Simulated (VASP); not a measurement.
Crystal: Ta.

```
Ta
1.0
    -1.65128    1.65128    1.65128
     1.65128   -1.65128    1.65128
     1.65128    1.65128   -1.65128
Ta
1
Cartesian
  0.0000 0.0000 0.0000
```

| Quantity | Value |
| --- | --- |
| Program | VASP 6.6.1 |
| Task | relaxation of cell and atoms |
| Functional | revPBE |
| Dispersion | D3(BJ) |
| Potentials or basis | VASP PAW PBE potentials, release 64 (Ta_pv) |
| Cutoff | 500 eV |
| k mesh | 12 × 12 × 12 |
| Occupations | fermi-dirac, width 0.1 eV |
| Spin | no spin polarisation |

At the start: pressure -5.2 GPa; volume 18.01 Å³/atom.

Q: How do energy, volume and symmetry change on relaxing?

A: Over 3 steps the energy falls by 8.1 meV/atom and the volume is 17.54 Å³/atom (-2.6 %); space group Im-3m (No. 229, to 0.1 Å) before and after.

The path:
| step | energy change (eV) | largest force (eV/Å) | pressure (GPa) | volume (Å³) |
| --- | --- | --- | --- | --- |
| 1 | 0.0000 | 0.0000 | -5.24 | 18.01 |
| 2 | 0.0323 | 0.0000 | 13.50 | 16.52 |
| 3 | -0.0081 | 0.0000 | -0.10 | 17.54 |

Final structure:
```
CELL_PARAMETERS angstrom
-1.63664 1.63664 1.63664
1.63664 -1.63664 1.63664
1.63664 1.63664 -1.63664
ATOMIC_POSITIONS crystal
Ta 0.00000 0.00000 0.00000
```

Caveat: the dispersion term is far too large for a dense solid, which distorts pressure and volume; the PAW data sets were made with another functional, which shifts forces and pressure a little.

Run time: the revPBE+D3(BJ) cell relaxation behind this took 37 s on one MPI rank of Intel Xeon 8259CL. The command was `mpirun -np 1 vasp_std > vasp.out`. The host was shared with other jobs, which can slow a run.
